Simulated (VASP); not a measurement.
# Sn5Ge (P3m1) in VASP: single point with PBE

Aim: the single point of Sn5Ge with PBE.

Everything below comes from runs of VASP 6.6.1. Logs are shortened: lines on timing, memory, paths and dates and some standing lists are left out, and cuts for length are marked.

## 1. The cell of the first run

The structure is trigonal, space group P3m1 (No. 156). The conventional cell has a = 4.552 Å, b = 4.552 Å, c = 11.108 Å, α = 90.00°, β = 90.00°, γ = 120.00°. Within 3.5 Å of Ge (site symmetry 3m) lie 4 Sn at 2.66 to 2.74 Å. Sn (site symmetry 3m) has 4 Sn at 2.81 to 2.84 Å within 3.7 Å. Sn (site symmetry 3m) has 4 Sn at 2.81 to 2.83 Å within 3.7 Å. Sn (site symmetry 3m) has 3 Ge at 2.74 Å and 1 Sn at 2.84 Å within 3.6 Å. Within 3.7 Å of Sn (site symmetry 3m) lie 4 Sn at 2.81 to 2.83 Å. Within 3.5 Å of Sn (site symmetry 3m) lie 1 Ge at 2.66 Å and 3 Sn at 2.81 Å.

## 2. Single point, PBE

Input file INCAR:

```
SYSTEM = Sn5Ge
ALGO     = Normal         ! electronic algorithm
EDIFF    = 1E-6           ! SCF threshold, eV
ENCUT    = 500            ! plane-wave cutoff, eV
GGA      = PE             ! functional
GGA_COMPAT= .FALSE.      
ISIF     = 2              ! what is computed and relaxed
ISMEAR   = 0              ! smearing method
LASPH    = .TRUE.         ! aspherical terms in the spheres
LCHARG   = .FALSE.        ! write CHGCAR
LREAL    = .FALSE.        ! projectors in reciprocal space
LWAVE    = .FALSE.        ! write WAVECAR
NBANDS   = 51             ! bands
NELM     = 120            ! most SCF steps
PREC     = Accurate       ! precision mode
SIGMA    = 0.001          ! smearing width, eV
```

Input file KPOINTS:

```
k-points
0
G
  6 6 2
  0 0 0
```

Input file POSCAR:

```
Sn5Ge
1.0
    4.5519137648      0.0000000000      0.0000000000
   -2.2759568824      3.9420729561      0.0000000000
    0.0000000000      0.0000000000     11.1084316620
Ge Sn
1 5
Direct
    0.0000000000      0.0000000000     -0.0008948989
    0.6666666667      0.3333333333      0.6727183715
    0.3333333333      0.6666666667      0.3280768598
    0.6666666667      0.3333333333      0.9288297054
    0.3333333333      0.6666666667      0.5828803769
    0.0000000000      0.0000000000      0.2383895853
```

Potentials or basis: VASP PAW PBE potentials, release 64 (Ge_d, Sn_d).

Launch:

```
$ cat potpaw_PBE.64/Ge_d/POTCAR potpaw_PBE.64/Sn_d/POTCAR > POTCAR
$ mpirun -np 1 vasp_std > vasp.out
```

OUTCAR:

```text
SYSTEM = Sn5Ge
   EDIFF = 1E-6
   ENCUT = 500
   GGA = PE
   ISIF = 2
   ISMEAR = 0
   LASPH = .TRUE.
   LREAL = .FALSE.
   NELM = 120
   PREC = Accurate

 ion  position               nearest neighbor table
   1  0.000  0.000  0.999-   6 2.66   4 2.74   4 2.74   4 2.74
   2  0.667  0.333  0.673-   5 2.81   5 2.81   5 2.81   4 2.84
   3  0.333  0.667  0.328-   6 2.81   6 2.81   6 2.81   5 2.83
   4  0.667  0.333  0.929-   1 2.74   1 2.74   1 2.74   2 2.84
   5  0.333  0.667  0.583-   2 2.81   2 2.81   2 2.81   3 2.83
   6  0.000  0.000  0.238-   1 2.66   3 2.81   3 2.81   3 2.81

  LATTYP: Found a hexagonal cell.
 ALAT       =     4.5519137648
 C/A-ratio  =     2.4403871066

  Lattice vectors:

 A1 = (   4.5519137648,   0.0000000000,   0.0000000000)
 A2 = (  -2.2759568824,   3.9420729561,   0.0000000000)
 A3 = (   0.0000000000,   0.0000000000,  11.1084316620)

Analysis of symmetry for initial positions (statically):
=====================================================================
 Subroutine PRICEL returns:
 Original cell was already a primitive cell.

 Routine SETGRP: Setting up the symmetry group for a
 hexagonal supercell.

 Subroutine GETGRP returns: Found  6 space group operations
 (whereof  6 operations were pure point group operations)
 out of a pool of 24 trial point group operations.

The static configuration has the point symmetry C_3v.

Analysis of symmetry for dynamics (positions and initial velocities):
=====================================================================
 Subroutine PRICEL returns:
 Original cell was already a primitive cell.

 Routine SETGRP: Setting up the symmetry group for a
 hexagonal supercell.

 Subroutine GETGRP returns: Found  6 space group operations
 (whereof  6 operations were pure point group operations)
 out of a pool of 24 trial point group operations.

The dynamic configuration has the point symmetry C_3v.

 Subroutine INISYM returns: Found  6 space group operations
 (whereof  6 operations are pure point group operations),
 and found     1 'primitive' translations

----------------------------------------------------------------------------------------

                                     Primitive cell

  volume of cell :     199.3294

  direct lattice vectors                    reciprocal lattice vectors
     4.551913765  0.000000000  0.000000000     0.219687817  0.126836821  0.000000000
[... 84 lines left out ...]
   LREAL  =      F    real-space projection
   EDIFFG = 0.1E-04   stopping-criterion for IOM
   NSW    =      0    number of steps for IOM
   IBRION =     -1    ionic relax: 0-MD 1-quasi-New 2-CG
   NFREE  =      0    steps in history (QN), initial steepest desc. (CG)
   ISIF   =      2    stress and relaxation
   ISYM   =      2    0-nonsym 1-usesym 2-fastsym
   POTIM  = 0.5000    time-step for ionic-motion
   TEBEG  =    0.0;   TEEND  =   0.0 temperature during run
   PSTRESS=    0.0 pullay stress
   NELECT =      84.0000    total number of electrons
   NUPDOWN=      -1.0000    fix difference up-down
   EMIN   =  10.00;   EMAX   =-10.00  energy-range for DOS
   EFERMI =   0.00;   METHOD = LEGACY
   ISMEAR =     0;   SIGMA  =   0.00  broadening in eV -4-tet -1-fermi 0-gaus
   EFERMI_NEDOS =   21; number of points for ismear=-14 and -15
   IALGO  =     38    algorithm
   IMIX   =      4    mixing-type and parameters
     AMIX     =   0.40;   BMIX     =  1.00
     AMIX_MAG =   1.60;   BMIX_MAG =  1.00
  volume/ion in A,a.u.               =      33.22       224.19
  Fermi-wavevector in a.u.,A,eV,Ry     =   1.227375  2.319403 20.496505  1.506451
  Thomas-Fermi vector in A             =   2.362341
   LORBIT       =      0    0 simple, 1 ext, 2 COOP (PROOUT), +10 PAW based schemes
   GGA     = PE    functional components
   LHFCALC =     F    Hartree Fock is set to
   AEXX    =    0.0000 exact exchange contribution
   IVDW    =     0    specifies the selected vdW correction
   LEPSILON=     F    determine dielectric tensor
   LRPA    =     F    only Hartree local field effects (RPA)
 non-spin polarized calculation
 Gauss-broadening in eV      SIGMA  =   0.00
  energy-cutoff  :      500.00
  volume of cell :      199.33
 maximum number of plane-waves:      5104
 NGX is ok and might be reduce to    36
   NGX = 17   NGY = 17   NGZ = 41

 number of electron      83.9999985 magnetization

 Free energy of the ion-electron system (eV)
  ---------------------------------------------------
  ext. energy  EPLUGINS =         0.00000000
  ---------------------------------------------------
  free energy    TOTEN  =       -23.50111299 eV

  energy without entropy =      -23.50109156  energy(sigma->0) =      -23.50110228

 E-fermi :   5.1539     XC(G=0):  -8.8777

 val. band max:        5.0769423363   @ k =   0.0000   0.0000   0.5000
 cond. band min:       5.1541839090   @ k =   0.5000   0.0000   0.5000
 fundamental gap:      0.0772415727
 Fermi energy:         5.1538793388

 k-point     1 :       0.0000    0.0000    0.0000
  band No.  band energies     occupation
      1     -19.4116      2.00000
      2     -19.4111      2.00000
      3     -19.4111      2.00000
      4     -19.3957      2.00000
      5     -19.3957      2.00000
      6     -16.4368      2.00000
[... 745 lines left out ...]
     50       9.9309      0.00000
     51      10.4358      0.00000

------------------------ aborting loop because EDIFF is reached ----------------------------------------

  FORCE on cell =-STRESS in cart. coord.  units (eV):
  Direction    XX          YY          ZZ          XY          YZ          ZX
  --------------------------------------------------------------------------------------
  -------------------------------------------------------------------------------------
  Total        2.0279687      2.0279687      2.0894275     -0.0000000     -0.0000000     -0.0000000
  in kB       16.3004803     16.3004803     16.7944762     -0.0000000     -0.0000000     -0.0000000
  external PRESSURE =      16.4651456 kB  Pullay stress =       0.0000000 kB

 VOLUME and BASIS-vectors are now :
 -----------------------------------------------------------------------------
  energy-cutoff  :      500.00
  volume of cell :      199.33
      direct lattice vectors                 reciprocal lattice vectors
     4.551913765  0.000000000  0.000000000     0.219687817  0.126836821  0.000000000
    -2.275956882  3.942072956  0.000000000     0.000000000  0.253673641  0.000000000
     0.000000000  0.000000000 11.108431662     0.000000000  0.000000000  0.090021709

 POSITION                                       TOTAL-FORCE (eV/Angst)
 -----------------------------------------------------------------------------------
      0.00000      0.00000     11.09849        -0.000000      0.000000     -0.075823
      2.27596      1.31402      7.47285         0.000000     -0.000000     -0.001834
     -0.00000      2.62805      3.64442         0.000000     -0.000000      0.000966
      2.27596      1.31402     10.31784        -0.000000     -0.000000      0.043577
     -0.00000      2.62805      6.47489        -0.000000     -0.000000      0.002644
      0.00000      0.00000      2.64813        -0.000000     -0.000000      0.030469
 -----------------------------------------------------------------------------------
    total drift:                               -0.000000     -0.000000     -0.000116

  FREE ENERGIE OF THE ION-ELECTRON SYSTEM (eV)
  ---------------------------------------------------
  free  energy   TOTEN  =       -23.5011129883 eV

  energy  without entropy=      -23.5010915630  energy(sigma->0) =      -23.50110228
```

OSZICAR:

```text
N       E                     dE             d eps       ncg     rms          rms(c)
DAV:   1     0.917987892161E+03    0.91799E+03   -0.41145E+04  1585   0.271E+03
DAV:   2     0.145279813439E+03   -0.77271E+03   -0.75505E+03  1428   0.743E+02
DAV:   3    -0.123903821822E+02   -0.15767E+03   -0.15535E+03  1575   0.244E+02
DAV:   4    -0.233965348996E+02   -0.11006E+02   -0.10944E+02  1647   0.720E+01
DAV:   5    -0.237005998696E+02   -0.30406E+00   -0.30382E+00  1746   0.126E+01    0.534E+00
DAV:   6    -0.235501888256E+02    0.15041E+00   -0.19885E-01  2063   0.597E+00    0.316E+00
DAV:   7    -0.234938724448E+02    0.56316E-01   -0.23999E-01  1602   0.434E+00    0.358E-01
DAV:   8    -0.234981769622E+02   -0.43045E-02   -0.41131E-02  1658   0.261E+00    0.202E-01
DAV:   9    -0.235003182907E+02   -0.21413E-02   -0.74461E-03  1693   0.753E-01    0.885E-02
DAV:  10    -0.235009075398E+02   -0.58925E-03   -0.91666E-04  1757   0.312E-01    0.368E-02
DAV:  11    -0.235010913639E+02   -0.18382E-03   -0.28856E-04  1692   0.185E-01    0.102E-02
DAV:  12    -0.235011065475E+02   -0.15184E-04   -0.33917E-05  1944   0.463E-02    0.609E-03
DAV:  13    -0.235011117261E+02   -0.51786E-05   -0.91251E-06  1187   0.228E-02    0.180E-03
DAV:  14    -0.235011128419E+02   -0.11158E-05   -0.29660E-06  1469   0.161E-02    0.850E-04
DAV:  15    -0.235011129883E+02   -0.14642E-06   -0.22338E-07   857   0.509E-03
   1 F= -.23501113E+02 E0= -.23501102E+02  d E =-.214253E-04
```

stdout:

```text
POSCAR found type information on POSCAR GeSn
 POSCAR found :  2 types and       6 ions
 scaLAPACK will be used
 LDA part: xc-table for (Slater+PW92), standard interpolation
 POSCAR, INCAR and KPOINTS ok, starting setup
 FFT: planning ... GRIDC
 FFT: planning ... GRID_SOFT
 FFT: planning ... GRID
 WAVECAR not read
 entering main loop
```

Wall time 2.2 min (1 thread of Intel Xeon 8481C, shared host); peak memory 0.37 GiB.

Results:

```yaml
Free_energy: -23.5011 eV
Pressure: 1.6 GPa
Largest_force: 0.076 eV/Å
Band_gap_on_the_k_mesh: zero (bands 42 and 43 overlap by 0.25 eV)
```

Forces in eV/Å, atoms in the order of the input:
```
Ge   0.000  0.000 -0.076
Sn   0.000  0.000 -0.002
Sn   0.000  0.000  0.001
Sn   0.000  0.000  0.044
Sn   0.000  0.000  0.003
Sn   0.000  0.000  0.030
```

Levels at points of the mesh, in eV from the Fermi level:
| k point | band 40 | band 41 | band 42 | band 43 | band 44 | band 45 |
| --- | --- | --- | --- | --- | --- | --- |
| (0.00, 0.00, 0.00) | -0.61 | 0.11 | 0.17 | 0.24 | 0.24 | 0.60 |
| (0.50, 0.00, 0.00) | -2.27 | -1.51 | -1.31 | 0.76 | 0.99 | 1.34 |
| (0.00, 0.00, 0.50) | -0.32 | -0.32 | -0.08 | -0.08 | 0.64 | 0.98 |
| (0.50, 0.00, 0.50) | -1.92 | -1.00 | -0.96 | 0.00 | 0.95 | 1.35 |

Caveat: semilocal functionals underestimate gaps, and a narrow one can read as zero; spin-orbit coupling is left out, which moves the levels of the heavy elements.

The gap in the log of VASP goes by the Fermi energy; the results here count the filled bands.